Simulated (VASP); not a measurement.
# KBr (F-43m) in VASP: settings compared, part 2 of 2

VASP 6.6.1. The steps go on from the part before.

### 5 Single point, LDA

This run uses another cell than the first one, of 50.17 Å³/atom.

Contents of INCAR:

```
SYSTEM = KBr
PREC = Accurate
ENCUT = 520
EDIFF = 1E-6
ISMEAR = 0
SIGMA = 0.01
LREAL = .False.
LASPH = .True.
NELM = 100
ALGO = Normal
ISIF = 2
LWAVE = .False.
LCHARG = .True.
LELF = .True.
LVHAR = .True.
NBANDS = 15
```

Contents of KPOINTS:

```
regular mesh
0
Gamma
  6 6 6
  0 0 0
```

Contents of POSCAR:

```
KBr
1.0
    0.0000000000      3.6882992884      3.6882992884
    3.6882992884      0.0000000000      3.6882992884
    3.6882992884      3.6882992884      0.0000000000
K Br
1 1
Direct
    0.0000000000      0.0000000000      0.0000000000
    0.2500000000      0.2500000000      0.2500000000
```

Potentials or basis: VASP PAW LDA potentials, release 64 (K_sv, Br).

Started as:

```sh
$ cat potpaw_LDA.64/K_sv/POTCAR potpaw_LDA.64/Br/POTCAR > POTCAR
$ mpirun -np 1 vasp_std > vasp.out
```

OUTCAR:

```text
SYSTEM = KBr
   PREC = Accurate
   ENCUT = 520
   EDIFF = 1E-6
   ISMEAR = 0
   LREAL = .False.
   LASPH = .True.
   NELM = 100
   ISIF = 2

 ion  position               nearest neighbor table
   1  0.000  0.000  0.000-   2 3.19   2 3.19   2 3.19   2 3.19
   2  0.250  0.250  0.250-   1 3.19   1 3.19   1 3.19   1 3.19

  LATTYP: Found a face centered cubic cell.
 ALAT       =     7.3765985768

  Lattice vectors:

 A1 = (   0.0000000000,   3.6882992884,   3.6882992884)
 A2 = (   3.6882992884,   0.0000000000,   3.6882992884)
 A3 = (   3.6882992884,   3.6882992884,   0.0000000000)

Analysis of symmetry for initial positions (statically):
=====================================================================
 Subroutine PRICEL returns:
 Original cell was already a primitive cell.

 Routine SETGRP: Setting up the symmetry group for a
 face centered cubic supercell.

 Subroutine GETGRP returns: Found 24 space group operations
 (whereof 24 operations were pure point group operations)
 out of a pool of 48 trial point group operations.

The static configuration has the point symmetry T_d .

Analysis of symmetry for dynamics (positions and initial velocities):
=====================================================================
 Subroutine PRICEL returns:
 Original cell was already a primitive cell.

 Routine SETGRP: Setting up the symmetry group for a
 face centered cubic supercell.

 Subroutine GETGRP returns: Found 24 space group operations
 (whereof 24 operations were pure point group operations)
 out of a pool of 48 trial point group operations.

The dynamic configuration has the point symmetry T_d .

 Subroutine INISYM returns: Found 24 space group operations
 (whereof 24 operations are pure point group operations),
 and found     1 'primitive' translations

----------------------------------------------------------------------------------------

                                     Primitive cell

  volume of cell :     100.3479
[... 108 lines left out ...]
   IVDW    =     0    specifies the selected vdW correction
   LEPSILON=     F    determine dielectric tensor
   LRPA    =     F    only Hartree local field effects (RPA)
 non-spin polarized calculation
 Gauss-broadening in eV      SIGMA  =   0.01
  energy-cutoff  :      520.00
  volume of cell :      100.35
 maximum number of plane-waves:      2733
   NGX = 19   NGY = 19   NGZ = 19

 number of electron      15.9999997 magnetization

 Free energy of the ion-electron system (eV)
  ---------------------------------------------------
  ext. energy  EPLUGINS =         0.00000000
  ---------------------------------------------------
  free energy    TOTEN  =        -6.47160369 eV

  energy without entropy =       -6.47160369  energy(sigma->0) =       -6.47160369

 E-fermi :  -3.2496     XC(G=0):  -6.4128

 val. band max:       -3.3263621388   @ k =  -0.3333   0.1667   0.0000
 cond. band min:       0.6635195131   @ k =   0.0000   0.0000   0.0000
 fundamental gap:      3.9898816519
 Fermi energy:        -3.2495987882

 k-point     1 :       0.0000    0.0000    0.0000
  band No.  band energies     occupation
      1     -30.7510      2.00000
      2     -15.2148      2.00000
      3     -14.4852      2.00000
      4     -14.4852      2.00000
      5     -14.4852      2.00000
      6      -3.3429      2.00000
      7      -3.3429      2.00000
      8      -3.3429      2.00000
      9       0.6635      0.00000
     10       5.0991      0.00000
     11       5.0991      0.00000
     12       6.0817      0.00000
     13       6.0817      0.00000
     14       6.0817      0.00000
[... 257 lines left out ...]
      2     -15.4313      2.00000
      3     -14.5070      2.00000
      4     -14.5020      2.00000
      5     -14.2160      2.00000
      6      -3.6869      2.00000
      7      -3.4571      2.00000
      8      -3.3508      2.00000
      9       2.6839      0.00000
     10       3.6234      0.00000
     11       5.2662      0.00000
     12       5.3767      0.00000
     13       5.7760      0.00000
     14       6.1202      0.00000
     15       6.7252      0.00000

------------------------ aborting loop because EDIFF is reached ----------------------------------------

  FORCE on cell =-STRESS in cart. coord.  units (eV):
  Direction    XX          YY          ZZ          XY          YZ          ZX
  --------------------------------------------------------------------------------------
  -------------------------------------------------------------------------------------
  Total       -0.6189631     -0.6189631     -0.6189631      0.0000000     -0.0000000     -0.0000000
  in kB       -9.8825008     -9.8825008     -9.8825008      0.0000000     -0.0000000     -0.0000000
  external PRESSURE =      -9.8825008 kB  Pullay stress =       0.0000000 kB

 VOLUME and BASIS-vectors are now :
 -----------------------------------------------------------------------------
  energy-cutoff  :      520.00
  volume of cell :      100.35
      direct lattice vectors                 reciprocal lattice vectors
     0.000000000  3.688299288  3.688299288    -0.135563836  0.135563836  0.135563836
     3.688299288  0.000000000  3.688299288     0.135563836 -0.135563836  0.135563836
     3.688299288  3.688299288  0.000000000     0.135563836  0.135563836 -0.135563836

 POSITION                                       TOTAL-FORCE (eV/Angst)
 -----------------------------------------------------------------------------------
      0.00000      0.00000      0.00000        -0.000000     -0.000000     -0.000000
      1.84415      1.84415      1.84415         0.000000      0.000000      0.000000
 -----------------------------------------------------------------------------------
    total drift:                               -0.000000     -0.000000     -0.000000

  FREE ENERGIE OF THE ION-ELECTRON SYSTEM (eV)
  ---------------------------------------------------
  free  energy   TOTEN  =        -6.4716036902 eV

  energy  without entropy=       -6.4716036902  energy(sigma->0) =       -6.47160369
```

OSZICAR:

```text
N       E                     dE             d eps       ncg     rms          rms(c)
DAV:   1     0.106007345269E+03    0.10601E+03   -0.63160E+03   480   0.884E+02
DAV:   2     0.145322572960E+01   -0.10455E+03   -0.96727E+02   641   0.235E+02
DAV:   3    -0.643028769115E+01   -0.78835E+01   -0.78490E+01   634   0.541E+01
DAV:   4    -0.680883812502E+01   -0.37855E+00   -0.37841E+00   849   0.105E+01
DAV:   5    -0.681066695393E+01   -0.18288E-02   -0.18288E-02   641   0.763E-01    0.327E+00
DAV:   6    -0.651342694510E+01    0.29724E+00   -0.38119E-01   634   0.259E+00    0.233E+00
DAV:   7    -0.646466676792E+01    0.48760E-01   -0.15121E-01   655   0.183E+00    0.115E+00
DAV:   8    -0.647011448462E+01   -0.54477E-02   -0.19176E-02   646   0.896E-01    0.205E-01
DAV:   9    -0.647057662669E+01   -0.46214E-03   -0.88932E-04   669   0.159E-01    0.119E-01
DAV:  10    -0.647158733728E+01   -0.10107E-02   -0.56285E-04   494   0.106E-01    0.360E-02
DAV:  11    -0.647159811629E+01   -0.10779E-04   -0.45864E-05   663   0.391E-02    0.148E-02
DAV:  12    -0.647160356239E+01   -0.54461E-05   -0.92345E-06   515   0.172E-02    0.238E-03
DAV:  13    -0.647160369018E+01   -0.12779E-06   -0.22099E-07   541   0.300E-03
   1 F= -.64716037E+01 E0= -.64716037E+01  d E =-.167864E-28
```

stdout:

```text
POSCAR found type information on POSCAR K Br
 POSCAR found :  2 types and       2 ions
 scaLAPACK will be used
 LDA part: xc-table for (Slater(with rela. corr.)+CA(PZ))
 , standard interpolation
 POSCAR, INCAR and KPOINTS ok, starting setup
 FFT: planning ... GRIDC
 FFT: planning ... GRID_SOFT
 FFT: planning ... GRID
 WAVECAR not read
 entering main loop
```

Run time: 25 s. Hardware: 1 thread of Intel Xeon 6975P-C (Granite Rapids), shared host; peak memory 0.19 GiB.

What came out:

```yaml
Free_energy: -6.4716 eV
Pressure: -1.0 GPa
Band_gap_on_the_k_mesh: 3.99 eV (least direct gap 4.01 eV)
```

Levels at points of the mesh, in eV from the valence-band top:
```csv
k point,band 5,band 6,band 7,band 8,band 9,band 10,band 11,band 12
"(0.00, 0.00, 0.00)",-11.16,-0.02,-0.02,-0.02,3.99,8.43,8.43,9.41
"(0.50, 0.00, 0.00)",-10.96,-0.42,0.00,0.00,6.26,6.72,7.99,7.99
"(0.50, 0.50, 0.00)",-10.89,-0.46,-0.02,-0.02,5.82,6.93,8.67,9.28
```

Caveat: the structure was generated, so it needn't be the stable form of KBr.

### 6 Single point, PBE

This run uses another cell than the first one, of 51.55 Å³/atom.

Contents of INCAR:

```
ALGO = Normal
EDIFF = 1E-7
ENCUT = 520
GGA = PE
ISIF = 2
ISMEAR = -1
LASPH = True
LCHARG = False
LREAL = False
LWAVE = False
NBANDS = 15
NELM = 60
PREC = Accurate
SIGMA = 0.02
```

Contents of KPOINTS:

```
k-points
0
Gamma
  6 6 6
```

Contents of POSCAR:

```
KBr
1.0
    0.0000000000      3.7216415983      3.7216415983
    3.7216415983      0.0000000000      3.7216415983
    3.7216415983      3.7216415983      0.0000000000
K Br
1 1
Direct
    0.0000000000      0.0000000000      0.0000000000
    0.2500000000      0.2500000000      0.2500000000
```

Potentials or basis: VASP PAW PBE potentials, release 64 (K_sv, Br).

Started as:

```sh
$ cat potpaw_PBE.64/K_sv/POTCAR potpaw_PBE.64/Br/POTCAR > POTCAR
$ mpirun -np 1 vasp_std > vasp.out
```

OUTCAR:

```text
EDIFF = 1E-7
   ENCUT = 520
   GGA = PE
   ISIF = 2
   ISMEAR = -1
   LASPH = True
   LREAL = False
   NELM = 60
   PREC = Accurate

 ion  position               nearest neighbor table
   1  0.000  0.000  0.000-   2 3.22   2 3.22   2 3.22   2 3.22
   2  0.250  0.250  0.250-   1 3.22   1 3.22   1 3.22   1 3.22

  LATTYP: Found a face centered cubic cell.
 ALAT       =     7.4432831966

  Lattice vectors:

 A1 = (   0.0000000000,   3.7216415983,   3.7216415983)
 A2 = (   3.7216415983,   0.0000000000,   3.7216415983)
 A3 = (   3.7216415983,   3.7216415983,   0.0000000000)

Analysis of symmetry for initial positions (statically):
=====================================================================
 Subroutine PRICEL returns:
 Original cell was already a primitive cell.

 Routine SETGRP: Setting up the symmetry group for a
 face centered cubic supercell.

 Subroutine GETGRP returns: Found 24 space group operations
 (whereof 24 operations were pure point group operations)
 out of a pool of 48 trial point group operations.

The static configuration has the point symmetry T_d .

[... 162 lines left out ...]
      4     -14.5444      2.00000
      5     -14.5444      2.00000
      6      -3.2020      2.00000
      7      -3.2020      2.00000
      8      -3.2020      2.00000
      9       1.0441      0.00000
     10       5.3785      0.00000
     11       5.3785      0.00000
     12       6.3317      0.00000
     13       6.3317      0.00000
     14       6.3317      0.00000
[... 257 lines left out ...]
      2     -15.2905      2.00000
      3     -14.5621      2.00000
      4     -14.5581      2.00000
      5     -14.2621      2.00000
      6      -3.5135      2.00000
      7      -3.3098      2.00000
      8      -3.2161      2.00000
      9       3.0404      0.00000
     10       3.9590      0.00000
     11       5.4930      0.00000
     12       5.6379      0.00000
     13       6.0492      0.00000
     14       6.3267      0.00000
     15       6.9365      0.00000

------------------------ aborting loop because EDIFF is reached ----------------------------------------

  FORCE on cell =-STRESS in cart. coord.  units (eV):
  Direction    XX          YY          ZZ          XY          YZ          ZX
  --------------------------------------------------------------------------------------
  -------------------------------------------------------------------------------------
  Total        0.0095501      0.0095501      0.0095501      0.0000000      0.0000000      0.0000000
  in kB        0.1484172      0.1484172      0.1484172      0.0000000      0.0000000      0.0000000
  external PRESSURE =       0.1484172 kB  Pullay stress =       0.0000000 kB

 VOLUME and BASIS-vectors are now :
 -----------------------------------------------------------------------------
  energy-cutoff  :      520.00
  volume of cell :      103.09
      direct lattice vectors                 reciprocal lattice vectors
     0.000000000  3.721641598  3.721641598    -0.134349315  0.134349315  0.134349315
     3.721641598  0.000000000  3.721641598     0.134349315 -0.134349315  0.134349315
     3.721641598  3.721641598  0.000000000     0.134349315  0.134349315 -0.134349315

 POSITION                                       TOTAL-FORCE (eV/Angst)
 -----------------------------------------------------------------------------------
      0.00000      0.00000      0.00000         0.000000      0.000000      0.000000
      1.86082      1.86082      1.86082        -0.000000     -0.000000     -0.000000
 -----------------------------------------------------------------------------------
    total drift:                               -0.000000     -0.000000     -0.000000

  FREE ENERGIE OF THE ION-ELECTRON SYSTEM (eV)
  ---------------------------------------------------
  free  energy   TOTEN  =        -6.0374848300 eV

  energy  without entropy=       -6.0374848300  energy(sigma->0) =       -6.03748483
```

OSZICAR:

```text
N       E                     dE             d eps       ncg     rms          rms(c)
DAV:   1     0.999548371349E+02    0.99955E+02   -0.61629E+03   480   0.872E+02
DAV:   2     0.112920358669E+01   -0.98826E+02   -0.91506E+02   642   0.212E+02
DAV:   3    -0.606495148163E+01   -0.71942E+01   -0.71584E+01   662   0.517E+01
DAV:   4    -0.636622259914E+01   -0.30127E+00   -0.30119E+00   798   0.943E+00
DAV:   5    -0.636807789362E+01   -0.18553E-02   -0.18553E-02   676   0.811E-01    0.305E+00
DAV:   6    -0.604962670847E+01    0.31845E+00   -0.41886E-01   620   0.266E+00    0.214E+00
DAV:   7    -0.601205033741E+01    0.37576E-01   -0.20793E-01   669   0.211E+00    0.107E+00
DAV:   8    -0.603318746321E+01   -0.21137E-01   -0.25220E-02   643   0.102E+00    0.193E-01
DAV:   9    -0.603531450892E+01   -0.21270E-02   -0.14111E-03   613   0.206E-01    0.131E-01
DAV:  10    -0.603742794302E+01   -0.21134E-02   -0.16536E-03   494   0.221E-01    0.296E-02
DAV:  11    -0.603746936373E+01   -0.41421E-04   -0.93682E-05   571   0.634E-02    0.101E-02
DAV:  12    -0.603748438663E+01   -0.15023E-04   -0.19353E-05   501   0.322E-02    0.636E-03
DAV:  13    -0.603748465663E+01   -0.27000E-06   -0.13112E-06   683   0.618E-03    0.113E-03
DAV:  14    -0.603748479413E+01   -0.13750E-06   -0.25896E-07   493   0.329E-03    0.794E-04
DAV:  15    -0.603748483004E+01   -0.35912E-07   -0.11828E-08   513   0.806E-04
   1 F= -.60374848E+01 E0= -.60374848E+01  d E =-.160928E-10
```

stdout:

```text
POSCAR found type information on POSCAR K Br
 POSCAR found :  2 types and       2 ions
 scaLAPACK will be used
 LDA part: xc-table for (Slater+PW92), standard interpolation
 POSCAR, INCAR and KPOINTS ok, starting setup
 FFT: planning ... GRIDC
 FFT: planning ... GRID_SOFT
 FFT: planning ... GRID
 WAVECAR not read
 entering main loop
```

Run time: 34 s. Hardware: 1 thread of Intel Xeon 6975P-C (Granite Rapids), shared host; peak memory 0.23 GiB.

What came out:

```
Free energy            : -6.0375 eV
Pressure               : 0.0 GPa
Band gap on the k mesh : 4.23 eV (least direct gap 4.25 eV)
```

Levels at points of the mesh, in eV from the valence-band top:
```csv
k point,band 6,band 7,band 8,band 9,band 10,band 11
"(0.00, 0.00, 0.00)",-0.01,-0.01,-0.01,4.23,8.57,8.57
"(0.50, 0.00, 0.00)",-0.38,0.00,0.00,6.45,6.90,8.15
"(0.50, 0.50, 0.00)",-0.42,-0.02,-0.02,6.04,7.14,8.75
```

Caveat: the structure was generated, so it needn't be the stable form of KBr. A k mesh can miss the band edges.

### 7 The runs side by side

```csv
level,potentials or basis,cell,smearing,gap on the mesh (eV),pressure (GPa)
LDA,"VASP PAW LDA potentials, release 64 (K_sv, Br)","a = 5.037 Å, angles 60.0°, 2 atoms",fermi-dirac 0.02 eV,4.14,0.1
PBEsol,"VASP PAW PBE potentials, release 64 (K_sv, Br)","a = 5.164 Å, angles 60.0°, 2 atoms",fermi-dirac 0.02 eV,4.34,0.1
PBE,"VASP PAW PBE potentials, release 64 (K_sv, Br)","a = 5.216 Å, angles 60.0°, 2 atoms",fermi-dirac 0.02 eV,4.28,0.3
LDA,"VASP PAW LDA potentials, release 64 (K_sv, Br)","a = 5.216 Å, angles 60.0°, 2 atoms",gaussian 0.01 eV,3.99,-1.0
PBE,"VASP PAW PBE potentials, release 64 (K_sv, Br)","a = 5.263 Å, angles 60.0°, 2 atoms",fermi-dirac 0.02 eV,4.23,0.0
```

Alike in all rows: task single point; no spin polarisation; k mesh 6 × 6 × 6; cutoff (eV) 520.

Caveats: the structure was generated, so it needn't be the stable form of KBr; the PAW data sets were made with another functional, which shifts forces and pressure a little (at least some runs).

Total energies depend on the potentials used, so only differences within one code and one set of settings carry meaning.
